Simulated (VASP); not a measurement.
# EuBeAl2Si2 (P1) in VASP: single point with PBE

Aim: the single point of EuBeAl2Si2 with PBE.

Everything below comes from runs of VASP 6.6.1. Logs are shortened: lines on timing, memory, paths and dates and some standing lists are left out, and cuts for length are marked.

## Step 1: The cell of the first run

The typed cell holds 6 atoms: a = 4.241 Å, b = 4.288 Å, c = 7.428 Å, α = 90.69°, β = 89.59°, γ = 59.89°.

## Step 2: Single point, PBE, collinear spin, ferromagnetic start

Contents of INCAR:

```
PREC = Accurate
ENCUT = 520
EDIFF = 1E-6
ISMEAR = -1
SIGMA = 0.1
LREAL = False
LASPH = True
NELM = 150
ALGO = Normal
ISIF = 2
LWAVE = False
LCHARG = False
ISPIN = 2
MAGMOM = 7.44 -0.02 -0.02 -0.01 0 -0.01
LORBIT = 11
LMAXMIX = 6
GGA = PE
NBANDS = 30
```

Contents of KPOINTS:

```
Automatic mesh
0
Gamma
  5 5 3
  0.5 0 0.5
```

Contents of POSCAR:

```
EuBeAl2Si2
1.0
    2.1053900000      3.6818490000      0.0151440000
   -2.1521490000      3.7088450000     -0.0257470000
    0.0709940000     -0.0106280000      7.4277470000
Eu Si Al Be
1 2 2 1
Direct
    0.9657729496      0.0202746324      0.0054353068
    0.2841405746      0.3911686242      0.3014283374
    0.6504779863      0.6469383297      0.7271885042
    0.3370844317      0.2766905827      0.6501577001
    0.6163175412      0.7223494918      0.3733090041
    1.0349725167      0.8786863392      0.5559011473
```

Potentials or basis: VASP PAW PBE potentials, release 64 (Eu, Si, Al, Be).

The run is started by

```
> cat potpaw_PBE.64/Eu/POTCAR potpaw_PBE.64/Si/POTCAR potpaw_PBE.64/Al/POTCAR potpaw_PBE.64/Be/POTCAR > POTCAR
> mpirun -np 1 vasp_std > vasp.out
```

OUTCAR:

```text
PREC = Accurate
   ENCUT = 520
   EDIFF = 1E-6
   ISMEAR = -1
   LREAL = False
   LASPH = True
   NELM = 150
   ISIF = 2
   ISPIN = 2
   LORBIT = 11
   GGA = PE

 ion  position               nearest neighbor table
   1  0.966  0.020  0.005-   3 3.14   3 3.23   2 3.23   3 3.28   2 3.31
   2  0.284  0.391  0.301-   5 2.50   5 2.51   5 2.55   6 2.59   4 2.63   1 3.23   1 3.31
   3  0.650  0.647  0.727-   4 2.42   4 2.58   4 2.59   6 2.63   6 2.63   5 2.65   1 3.14   1 3.23
                             1 3.28
   4  0.337  0.277  0.650-   6 2.35   3 2.42   3 2.58   3 2.59   2 2.63   6 2.65   6 2.69   5 2.88

   5  0.616  0.722  0.373-   2 2.50   2 2.51   2 2.55   6 2.58   6 2.58   3 2.65   4 2.88
   6  0.035  0.879  0.556-   4 2.35   5 2.58   5 2.58   2 2.59   3 2.63   3 2.63   4 2.65   4 2.69

  LATTYP: Found a triclinic cell.
 ALAT       =     4.2578209444
 B/A-ratio  =     0.9961276882
 C/A-ratio  =     1.7445763856
 COS(alpha) =     0.0070726872
 COS(beta)  =     0.0191692281
 COS(gamma) =     0.4908956014

  Lattice vectors:

 A1 = (   4.2575390000,  -0.0269960000,   0.0408910000)
 A2 = (   2.1053900000,   3.6818490000,   0.0151440000)
 A3 = (   0.0709940000,  -0.0106280000,   7.4277470000)

Analysis of symmetry for initial positions (statically):
=====================================================================
 Subroutine PRICEL returns:
 Original cell was already a primitive cell.

 Routine SETGRP: Setting up the symmetry group for a
 triclinic supercell.

 Subroutine GETGRP returns: Found  1 space group operations
 (whereof  1 operations were pure point group operations)
 out of a pool of  2 trial point group operations.

The static configuration has the point symmetry C_1 .

Analysis of symmetry for dynamics (positions and initial velocities):
=====================================================================
 Subroutine PRICEL returns:
 Original cell was already a primitive cell.

 Routine SETGRP: Setting up the symmetry group for a
 triclinic supercell.

 Subroutine GETGRP returns: Found  1 space group operations
 (whereof  1 operations were pure point group operations)
 out of a pool of  2 trial point group operations.

The dynamic configuration has the point symmetry C_1 .

Analysis of structural, dynamic, and magnetic symmetry:
=====================================================================
 Subroutine PRICEL returns:
 Original cell was already a primitive cell.

[... 153 lines left out ...]

 Free energy of the ion-electron system (eV)
  ---------------------------------------------------
  ext. energy  EPLUGINS =         0.00000000
  ---------------------------------------------------
  free energy    TOTEN  =       -34.00956326 eV

  energy without entropy =      -33.90535607  energy(sigma->0) =      -33.95745967

 E-fermi :   5.8309     XC(G=0):  -9.8080

 val. band max:        5.8238128524   @ k =   0.5000   0.2000   0.5000
 cond. band min:       5.8430242912   @ k =   0.1000   0.4000   0.5000
 fundamental gap:      0.0192114388
 Fermi energy:         5.8308525222

 spin component 1

 k-point     1 :       0.1000   -0.0000    0.1667
  band No.  band energies     occupation
      1     -35.7868      1.00000
      2     -14.5953      1.00000
      3     -14.4867      1.00000
      4     -14.4763      1.00000
      5      -5.3515      1.00000
      6      -3.0978      1.00000
[... 733 lines left out ...]
     27       9.0423      0.00000
     28       9.5342      0.00000

 [... further k-points ...]

 spin component 2

 k-point     1 :       0.1000   -0.0000    0.1667
  band No.  band energies     occupation
      1     -32.7098      1.00000
      2     -12.3995      1.00000
      3     -12.2448      1.00000
      4     -12.2321      1.00000
      5      -5.3401      1.00000
      6      -3.0452      1.00000
[... 733 lines left out ...]
     27      10.2394      0.00000
     28      10.3140      0.00000

 [... further k-points ...]

 [bands above 28 left out]

------------------------ aborting loop because EDIFF is reached ----------------------------------------

  FORCE on cell =-STRESS in cart. coord.  units (eV):
  Direction    XX          YY          ZZ          XY          YZ          ZX
  --------------------------------------------------------------------------------------
  -------------------------------------------------------------------------------------
  Total        1.1285763      0.1480168     -6.0628761      0.3280725     -0.8735866      0.9651420
  in kB       15.4749285      2.0295915    -83.1335683      4.4984988    -11.9785341     13.2339327
  external PRESSURE =     -21.8763494 kB  Pullay stress =       0.0000000 kB

 VOLUME and BASIS-vectors are now :
 -----------------------------------------------------------------------------
  energy-cutoff  :      520.00
  volume of cell :      116.85
      direct lattice vectors                 reciprocal lattice vectors
     2.105390000  3.681849000  0.015144000     0.235764612  0.136793960 -0.002057693
    -2.152149000  3.708845000 -0.025747000    -0.234052227  0.133827987  0.002428546
     0.070994000 -0.010628000  7.427747000    -0.001291988  0.000184990  0.134642939

 POSITION                                       TOTAL-FORCE (eV/Angst)
 -----------------------------------------------------------------------------------
      1.99008      3.63097      0.05448        -0.014683      0.003765     -0.003567
     -0.22223      2.49374      2.23317         0.002018      0.000199      0.017028
      0.02883      4.78663      5.39457         0.005248      0.003203      0.003815
      0.16037      2.26039      4.82719         0.012296     -0.008275     -0.003561
     -0.23051      4.94430      2.76358         0.008606     -0.004568     -0.016816
     -1.77797      3.38177      4.10700        -0.013485      0.005675      0.003101
 -----------------------------------------------------------------------------------
    total drift:                                0.000135      0.000047     -0.000575

  FREE ENERGIE OF THE ION-ELECTRON SYSTEM (eV)
  ---------------------------------------------------
  free  energy   TOTEN  =       -34.0095632623 eV

  energy  without entropy=      -33.9053560707  energy(sigma->0) =      -33.95745967

 total charge

# of ion       s       p       d       f       tot
--------------------------------------------------
    1        2.031   5.730   0.331   6.623  14.714
    2        0.776   0.886   0.000   0.000   1.661
    3        0.781   0.868   0.000   0.000   1.649
    4        0.417   0.377   0.000   0.000   0.794
    5        0.410   0.367   0.000   0.000   0.777
    6        0.396   0.508   0.000   0.000   0.904
--------------------------------------------------
tot          4.811   8.735   0.331   6.623  20.500

 magnetization (x)

# of ion       s       p       d       f       tot
--------------------------------------------------
    1       -0.011  -0.111   0.088   6.598   6.563
    2       -0.005  -0.011   0.000   0.000  -0.016
    3       -0.007  -0.010   0.000   0.000  -0.017
    4       -0.004  -0.001   0.000   0.000  -0.005
    5       -0.002  -0.000   0.000   0.000  -0.002
    6       -0.006  -0.002   0.000   0.000  -0.007
--------------------------------------------------
tot         -0.034  -0.136   0.088   6.598   6.516
```

OSZICAR:

```text
N       E                     dE             d eps       ncg     rms          rms(c)
DAV:   1     0.157926445230E+03    0.15793E+03   -0.11847E+04  6728   0.335E+03
DAV:   2    -0.772748300793E+01   -0.16565E+03   -0.14658E+03  7076   0.402E+02
DAV:   3    -0.296617250735E+02   -0.21934E+02   -0.21483E+02  7058   0.880E+01
DAV:   4    -0.317798701097E+02   -0.21181E+01   -0.20928E+01  8940   0.204E+01
DAV:   5    -0.319166079022E+02   -0.13674E+00   -0.13657E+00  7448   0.620E+00    0.273E+01
DAV:   6    -0.346542863405E+02   -0.27377E+01   -0.33480E+00  6880   0.212E+01    0.170E+01
DAV:   7    -0.346289901638E+02    0.25296E-01   -0.38728E+00  7298   0.340E+01    0.207E+01
DAV:   8    -0.341604949362E+02    0.46850E+00   -0.21814E+00  6226   0.294E+01    0.807E+00
DAV:   9    -0.340304276577E+02    0.13007E+00   -0.30681E-01  8352   0.114E+01    0.470E+00
DAV:  10    -0.340091061583E+02    0.21321E-01   -0.57425E-02  8186   0.468E+00    0.216E+00
DAV:  11    -0.340118476278E+02   -0.27415E-02   -0.12553E-02  8548   0.136E+00    0.163E+00
DAV:  12    -0.340098365418E+02    0.20111E-02   -0.60550E-03  8400   0.112E+00    0.619E-01
DAV:  13    -0.340098145202E+02    0.22022E-04   -0.75438E-04  8320   0.187E-01    0.430E-01
DAV:  14    -0.340097276222E+02    0.86898E-04   -0.81849E-05  7940   0.136E-01    0.319E-01
DAV:  15    -0.340095645215E+02    0.16310E-03   -0.18038E-04  7782   0.317E-01    0.929E-02
DAV:  16    -0.340095639068E+02    0.61470E-06   -0.52171E-05  8470   0.104E-01    0.244E-02
DAV:  17    -0.340095632623E+02    0.64450E-06   -0.76452E-06  7540   0.277E-02
   1 F= -.34009563E+02 E0= -.33957460E+02  d E =-.104207E+00  mag=     6.9707
```

stdout:

```text
POSCAR found type information on POSCAR EuSiAlBe
 POSCAR found :  4 types and       6 ions
 scaLAPACK will be used
 LDA part: xc-table for (Slater+PW92), standard interpolation
 POSCAR, INCAR and KPOINTS ok, starting setup
 FFT: planning ... GRIDC
 FFT: planning ... GRID_SOFT
 FFT: planning ... GRID
 WAVECAR not read
 entering main loop
```

Run time: 4.6 min. Hardware: 1 thread of AMD EPYC 7R13 (Zen 3), shared host; peak memory 0.41 GiB.

Results:

| Item | Value |
| --- | --- |
| Free energy | -34.0096 eV |
| Pressure | -2.2 GPa |
| Largest force | 0.019 eV/Å |
| Band gap on the k mesh | zero (filled and empty bands overlap) |
| Net moment | 6.97 μB per cell |
| Site moments | Eu +6.56; Si -0.02; Al -0.01, -0.00; Be -0.01 μB |
| Valence electrons inside the program's atomic spheres | Eu 14.71; Si 1.66, 1.65; Al 0.79, 0.78; Be 0.90 |

Forces on the atoms (eV/Å):
```
Eu  -0.015  0.004 -0.004
Si   0.002  0.000  0.017
Si   0.005  0.003  0.004
Al   0.012 -0.008 -0.004
Al   0.009 -0.005 -0.017
Be  -0.013  0.006  0.003
```

Caveat: the stress differs along the axes, from -8 to 2 GPa; spin-orbit coupling is left out, which moves the levels of the heavy elements; semilocal functionals describe open f shells poorly, which spoils levels, moments and volumes. The state reached can hang on the start; a lower one may exist.
